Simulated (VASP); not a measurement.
# LaTlS2 (P1) in VASP: single point with PBE

Aim: the single point of LaTlS2 with PBE.

All numbers are computed with VASP 6.6.1; they aren't measurements. Logs are shortened: lines on timing, memory, paths and dates and some standing lists are left out, and cuts for length are marked.

### 1 The cell of the first run

The typed cell holds 16 atoms: a = 8.564 Å, b = 8.564 Å, c = 5.941 Å, α = 90.00°, β = 90.00°, γ = 90.00°.

### 2 Single point, PBE

Contents of INCAR:

```
PREC = Accurate
ENCUT = 520
EDIFF = 1E-6
ISMEAR = -1
SIGMA = 0.19
LREAL = Auto
LASPH = True
NELM = 100
ALGO = Normal
ISIF = 2
LWAVE = False
LCHARG = False
GGA = PE
NBANDS = 86
```

Contents of KPOINTS:

```
regular mesh
0
Gamma
  2 2 2
```

Contents of POSCAR:

```
LaTlS2
1.0
    8.5636852803      0.0000000000      0.0000000000
    0.0000000000      8.5636852803      0.0000000000
    0.0000000000      0.0000000000      5.9412961672
Tl S La
4 8 4
Direct
   -0.0010662466      0.0000930674      0.0018371412
    0.0001321861      0.5050458837     -0.0026657483
    0.5067847379     -0.0015635792      0.0004024374
    0.5037645428      0.4956763194     -0.0049036438
   -0.0110202555      0.0018938108      0.5225578582
    0.2500138585      0.2457773647      0.0134171059
   -0.0183616042      0.4922315407      0.5008462659
    0.2383068659      0.7456169617     -0.0065034630
    0.5093168253      0.0165495339      0.5224270786
    0.7479395599      0.2553211530     -0.0236508997
    0.5032707134      0.4999559021      0.4803771634
    0.7398992131      0.7611154295     -0.0010647508
    0.2547390438      0.2450846722      0.4965403032
    0.2501992927      0.7491868033      0.5070317849
    0.7458691896      0.2491346809      0.5017800689
    0.7444236671      0.7534335731      0.5005496976
```

Potentials or basis: VASP PAW PBE potentials, release 64 (Tl_d, S, La).

On the command line:

```console
$ cat potpaw_PBE.64/Tl_d/POTCAR potpaw_PBE.64/S/POTCAR potpaw_PBE.64/La/POTCAR > POTCAR
$ mpirun -np 1 vasp_std > vasp.out
```

OUTCAR:

```text
PREC = Accurate
   ENCUT = 520
   EDIFF = 1E-6
   ISMEAR = -1
   LREAL = Auto
   LASPH = True
   NELM = 100
   ISIF = 2
   GGA = PE

 ion  position               nearest neighbor table
   1  0.999  0.000  0.002-   5 2.85   8 2.99   6 3.01  12 3.02  10 3.07   5 3.09
   2  0.000  0.505  0.997-   8 2.90   7 2.96   7 3.00  10 3.04   6 3.09  12 3.13
   3  0.507  0.998  0.000-   9 2.84  12 2.85  10 3.02   6 3.05   9 3.11   8 3.16
   4  0.504  0.496  0.995-  11 2.88  10 2.94  12 3.04   6 3.05  11 3.06   8 3.12
   5  0.989  0.002  0.523-   1 2.85  15 2.97  16 2.99  13 3.09   1 3.09  14 3.11
   6  0.250  0.246  0.013-  13 2.87   1 3.01   4 3.05   3 3.05  13 3.07   2 3.09
[... 8 lines left out ...]
  15  0.746  0.249  0.502-  10 2.82   9 2.84   7 2.90   5 2.97  11 2.99  10 3.12
  16  0.744  0.753  0.501-  12 2.96  12 2.98   5 2.99  11 3.00   7 3.02   9 3.02

  LATTYP: Found a simple tetragonal cell.
 ALAT       =     8.5636852803
 C/A-ratio  =     0.6937779674

  Lattice vectors:

 A1 = (   8.5636852803,   0.0000000000,   0.0000000000)
 A2 = (   0.0000000000,   8.5636852803,   0.0000000000)
 A3 = (   0.0000000000,   0.0000000000,   5.9412961672)

Analysis of symmetry for initial positions (statically):
=====================================================================
 Subroutine PRICEL returns:
 Original cell was already a primitive cell.

 Routine SETGRP: Setting up the symmetry group for a
 simple tetragonal supercell.

 Subroutine GETGRP returns: Found  1 space group operations
 (whereof  1 operations were pure point group operations)
 out of a pool of 16 trial point group operations.

The static configuration has the point symmetry C_1 .

Analysis of symmetry for dynamics (positions and initial velocities):
=====================================================================
 Subroutine PRICEL returns:
 Original cell was already a primitive cell.

 Routine SETGRP: Setting up the symmetry group for a
 simple tetragonal supercell.

 Subroutine GETGRP returns: Found  1 space group operations
 (whereof  1 operations were pure point group operations)
 out of a pool of 16 trial point group operations.

The dynamic configuration has the point symmetry C_1 .

 Subroutine INISYM returns: Found  1 space group operations
 (whereof  1 operations are pure point group operations),
 and found     1 'primitive' translations

----------------------------------------------------------------------------------------

                                     Primitive cell

  volume of cell :     435.7151

  direct lattice vectors                    reciprocal lattice vectors
     8.563685280  0.000000000  0.000000000     0.116772157  0.000000000  0.000000000
     0.000000000  8.563685280  0.000000000     0.000000000  0.116772157  0.000000000
     0.000000000  0.000000000  5.941296167     0.000000000  0.000000000  0.168313441

  length of vectors
     8.563685280  8.563685280  5.941296167     0.116772157  0.116772157  0.168313441

  position of ions in fractional coordinates (direct lattice)
     0.998933753  0.000093067  0.001837141
     0.000132186  0.505045884  0.997334252
     0.506784738  0.998436421  0.000402437
     0.503764543  0.495676319  0.995096356
     0.988979744  0.001893811  0.522557858
     0.250013858  0.245777365  0.013417106
[... 8 lines left out ...]
     0.745869190  0.249134681  0.501780069
     0.744423667  0.753433573  0.500549698

  ion indices of the primitive-cell ions
   primitive index   ion index
                 1           1
                 2           2
                 3           3
                 4           4
                 5           5
                 6           6
[... 8 lines left out ...]
                15          15
                16          16

----------------------------------------------------------------------------------------

 KPOINTS: regular mesh

Automatic generation of k-mesh.
 Grid dimensions read from file:
 generate k-points for:    2    2    2

 Generating k-lattice:

  Cartesian coordinates                     Fractional coordinates (reciprocal lattice)
     0.058386078  0.000000000  0.000000000     0.500000000  0.000000000  0.000000000
     0.000000000  0.058386078  0.000000000     0.000000000  0.500000000  0.000000000
     0.000000000  0.000000000  0.084156720     0.000000000  0.000000000  0.500000000

  Length of vectors
     0.058386078  0.058386078  0.084156720

  Shift w.r.t. Gamma in fractional coordinates (k-lattice)
     0.000000000  0.000000000  0.000000000

 Subroutine IBZKPT returns following result:
 ===========================================

 Found      8 irreducible k-points:

 Following reciprocal coordinates:
            Coordinates               Weight
  0.000000  0.000000  0.000000      1.000000
  0.500000  0.000000  0.000000      1.000000
  0.000000  0.500000  0.000000      1.000000
  0.500000  0.500000  0.000000      1.000000
  0.000000  0.000000  0.500000      1.000000
  0.500000  0.000000  0.500000      1.000000
  0.000000  0.500000  0.500000      1.000000
  0.500000  0.500000  0.500000      1.000000
   k-points           NKPTS =      8   k-points in BZ     NKDIM =      8   number of bands    NBANDS=     86
   number of dos      NEDOS =    301   number of ions     NIONS =     16
   total plane-waves  NPLWV = 196608
   dimension x,y,z NGX =    64 NGY =   64 NGZ =   48
   dimension x,y,z NGXF=   128 NGYF=  128 NGZF=   96
   ions per type =               4   8   4
   NGX,Y,Z   is equivalent  to a cutoff of  12.42, 12.42, 13.43 a.u.
   NGXF,Y,Z  is equivalent  to a cutoff of  24.85, 24.85, 26.86 a.u.
 SYSTEM =  unknown system
   PREC   = accura    normal or accurate (medium, high low for compatibility)
   ISTART =      0    job   : 0-new  1-cont  2-samecut
   ICHARG =      2    charge: 1-file 2-atom 10-const
   ISPIN  =      1    spin polarized calculation?
   LNONCOLLINEAR =      F non collinear calculations
   LSORBIT =      F    spin-orbit coupling
   LASPH  =      T    aspherical Exc in radial PAW
   ENCUT  =  520.0 eV  38.22 Ry    6.18 a.u.  15.92 15.92 11.05*2*pi/ulx,y,z
   NELM   =    100;   NELMIN=  2; NELMDL= -5     # of ELM steps
   EDIFF  = 0.1E-05   stopping-criterion for ELM
   LREAL  =      T    real-space projection
   EDIFFG = 0.1E-04   stopping-criterion for IOM
   NSW    =      0    number of steps for IOM
   IBRION =     -1    ionic relax: 0-MD 1-quasi-New 2-CG
   NFREE  =      0    steps in history (QN), initial steepest desc. (CG)
   ISIF   =      2    stress and relaxation
   ISYM   =      2    0-nonsym 1-usesym 2-fastsym
   POTIM  = 0.5000    time-step for ionic-motion
   TEBEG  =    0.0;   TEEND  =   0.0 temperature during run
   PSTRESS=    0.0 pullay stress
   NELECT =     144.0000    total number of electrons
   NUPDOWN=      -1.0000    fix difference up-down
   EMIN   =  10.00;   EMAX   =-10.00  energy-range for DOS
   EFERMI =   0.00;   METHOD = LEGACY
   ISMEAR =    -1;   SIGMA  =   0.19  broadening in eV -4-tet -1-fermi 0-gaus
   EFERMI_NEDOS =   21; number of points for ismear=-14 and -15
   IALGO  =     38    algorithm
   IMIX   =      4    mixing-type and parameters
     AMIX     =   0.40;   BMIX     =  1.00
     AMIX_MAG =   1.60;   BMIX_MAG =  1.00
  volume/ion in A,a.u.               =      27.23       183.77
  Fermi-wavevector in a.u.,A,eV,Ry     =   1.131865  2.138916 17.430687  1.281119
  Thomas-Fermi vector in A             =   2.268565
   LORBIT       =      0    0 simple, 1 ext, 2 COOP (PROOUT), +10 PAW based schemes
   GGA     = PE    functional components
   LHFCALC =     F    Hartree Fock is set to
   AEXX    =    0.0000 exact exchange contribution
   IVDW    =     0    specifies the selected vdW correction
   LEPSILON=     F    determine dielectric tensor
   LRPA    =     F    only Hartree local field effects (RPA)
 non-spin polarized calculation
  energy-cutoff  :      520.00
  volume of cell :      435.72
 maximum number of plane-waves:     11800
 NGX is ok and might be reduce to    64
   NGX = 31   NGY = 31   NGZ = 23

 number of electron     144.0000009 magnetization

 Free energy of the ion-electron system (eV)
  ---------------------------------------------------
  ext. energy  EPLUGINS =         0.00000000
  ---------------------------------------------------
  free energy    TOTEN  =       -81.61855148 eV

  energy without entropy =      -81.04097351  energy(sigma->0) =      -81.32976249

 E-fermi :   6.3616     XC(G=0):  -9.4658

 val. band max:        6.0614740283   @ k =   0.5000   0.5000   0.5000
 cond. band min:       6.4403788024   @ k =   0.0000   0.0000   0.0000
 fundamental gap:      0.3789047741
 Fermi energy:         6.3616452766

 k-point     1 :       0.0000    0.0000    0.0000
  band No.  band energies     occupation
      1     -27.2999      2.00000
      2     -27.1526      2.00000
      3     -27.0970      2.00000
      4     -26.8129      2.00000
      5     -11.2281      2.00000
      6     -11.2242      2.00000
[... 76 lines left out ...]
     83       7.6766      0.00197
     84       7.6888      0.00185

 k-point     2 :       0.5000    0.0000    0.0000
  band No.  band energies     occupation
      1     -27.2996      2.00000
      2     -27.1524      2.00000
      3     -27.0973      2.00000
      4     -26.8130      2.00000
      5     -11.1722      2.00000
      6     -11.0875      2.00000
[... 76 lines left out ...]
     83       7.6240      0.00260
     84       7.6699      0.00204

 k-point     3 :       0.0000    0.5000    0.0000
  band No.  band energies     occupation
      1     -27.2995      2.00000
      2     -27.1529      2.00000
      3     -27.0968      2.00000
      4     -26.8131      2.00000
      5     -11.1662      2.00000
      6     -11.0938      2.00000
[... 76 lines left out ...]
     83       7.6239      0.00260
     84       7.6391      0.00240

 k-point     4 :       0.5000    0.5000    0.0000
  band No.  band energies     occupation
      1     -27.2993      2.00000
      2     -27.1527      2.00000
      3     -27.0971      2.00000
      4     -26.8133      2.00000
      5     -11.0696      2.00000
      6     -11.0688      2.00000
[... 76 lines left out ...]
     83       7.6467      0.00231
     84       7.6675      0.00207

 k-point     5 :       0.0000    0.0000    0.5000
  band No.  band energies     occupation
      1     -27.2994      2.00000
      2     -27.1521      2.00000
      3     -27.0966      2.00000
      4     -26.8124      2.00000
      5     -11.2223      2.00000
      6     -11.2185      2.00000
[... 76 lines left out ...]
     83       7.6156      0.00272
     84       7.6238      0.00260

 k-point     6 :       0.5000    0.0000    0.5000
  band No.  band energies     occupation
      1     -27.2992      2.00000
      2     -27.1520      2.00000
      3     -27.0968      2.00000
      4     -26.8126      2.00000
      5     -11.1688      2.00000
      6     -11.1128      2.00000
[... 76 lines left out ...]
     83       7.6431      0.00235
     84       7.6459      0.00232

 k-point     7 :       0.0000    0.5000    0.5000
  band No.  band energies     occupation
      1     -27.2991      2.00000
      2     -27.1525      2.00000
      3     -27.0964      2.00000
      4     -26.8126      2.00000
      5     -11.1627      2.00000
      6     -11.1125      2.00000
[... 76 lines left out ...]
     83       7.6164      0.00271
     84       7.6307      0.00251

 k-point     8 :       0.5000    0.5000    0.5000
  band No.  band energies     occupation
      1     -27.2989      2.00000
      2     -27.1523      2.00000
      3     -27.0966      2.00000
      4     -26.8128      2.00000
      5     -11.1113      2.00000
      6     -11.0668      2.00000
[... 76 lines left out ...]
     83       7.5584      0.00367
     84       7.5651      0.00354
 [bands above 84 left out]

------------------------ aborting loop because EDIFF is reached ----------------------------------------

  FORCE on cell =-STRESS in cart. coord.  units (eV):
  Direction    XX          YY          ZZ          XY          YZ          ZX
  --------------------------------------------------------------------------------------
  -------------------------------------------------------------------------------------
  Total       -0.5387256     -0.6564544     10.5816058      0.3388275     -0.0258622     -0.0046952
  in kB       -1.9809594     -2.4138628     38.9098505      1.2459100     -0.0950983     -0.0172647
  external PRESSURE =      11.5050095 kB  Pullay stress =       0.0000000 kB

 VOLUME and BASIS-vectors are now :
 -----------------------------------------------------------------------------
  energy-cutoff  :      520.00
  volume of cell :      435.72
      direct lattice vectors                 reciprocal lattice vectors
     8.563685280  0.000000000  0.000000000     0.116772157  0.000000000  0.000000000
     0.000000000  8.563685280  0.000000000     0.000000000  0.116772157  0.000000000
     0.000000000  0.000000000  5.941296167     0.000000000  0.000000000  0.168313441

 POSITION                                       TOTAL-FORCE (eV/Angst)
 -----------------------------------------------------------------------------------
      8.55455      0.00080      0.01091        -0.013472      0.088879      0.243890
      0.00113      4.32505      5.92546        -0.083002     -0.126363      0.045251
      4.33995      8.55030      0.00239        -0.275790      0.086108      0.280236
      4.31408      4.24482      5.91216        -0.130973      0.056908     -0.194064
      8.46931      0.01622      3.10467         0.352261     -0.171313     -0.394413
      2.14104      2.10476      0.07971        -0.084080      0.145671     -0.049365
[... 8 lines left out ...]
      6.38739      2.13351      2.98122         0.248558      0.213440     -0.137527
      6.37501      6.45217      2.97391         0.177974     -0.134548      0.041819
 -----------------------------------------------------------------------------------
    total drift:                                0.003053      0.000858      0.001982

  FREE ENERGIE OF THE ION-ELECTRON SYSTEM (eV)
  ---------------------------------------------------
  free  energy   TOTEN  =       -81.6185514828 eV

  energy  without entropy=      -81.0409735066  energy(sigma->0) =      -81.32976249
```

It took 9.1 min on 1 thread of Intel Xeon 6975P-C (Granite Rapids), shared host; peak memory 0.57 GiB.

Results:

| Item | Value |
| --- | --- |
| Free energy | -81.6186 eV |
| Pressure | 1.2 GPa |
| Largest force | 0.856 eV/Å |
| Band gap on the k mesh | zero (bands 72 and 73 overlap by 0.14 eV) |

Forces in eV/Å, atoms in the order of the input:
```
Tl  -0.013  0.089  0.244
Tl  -0.083 -0.126  0.045
Tl  -0.276  0.086  0.280
Tl  -0.131  0.057 -0.194
S    0.352 -0.171 -0.394
S   -0.084  0.146 -0.049
S    0.491  0.326 -0.073
S    0.242  0.149  0.058
S   -0.478 -0.574 -0.418
S    0.019 -0.104  0.281
S   -0.276  0.127  0.275
S    0.240 -0.318 -0.003
La  -0.299  0.236  0.093
La  -0.131 -0.001 -0.049
La   0.249  0.213 -0.138
La   0.178 -0.135  0.042
```

Caveat: the k points lie up to 0.53 Å⁻¹ apart; spin-orbit coupling is left out, which moves the levels of the heavy elements.

The gap in the log of VASP goes by the Fermi energy; the results here count the filled bands.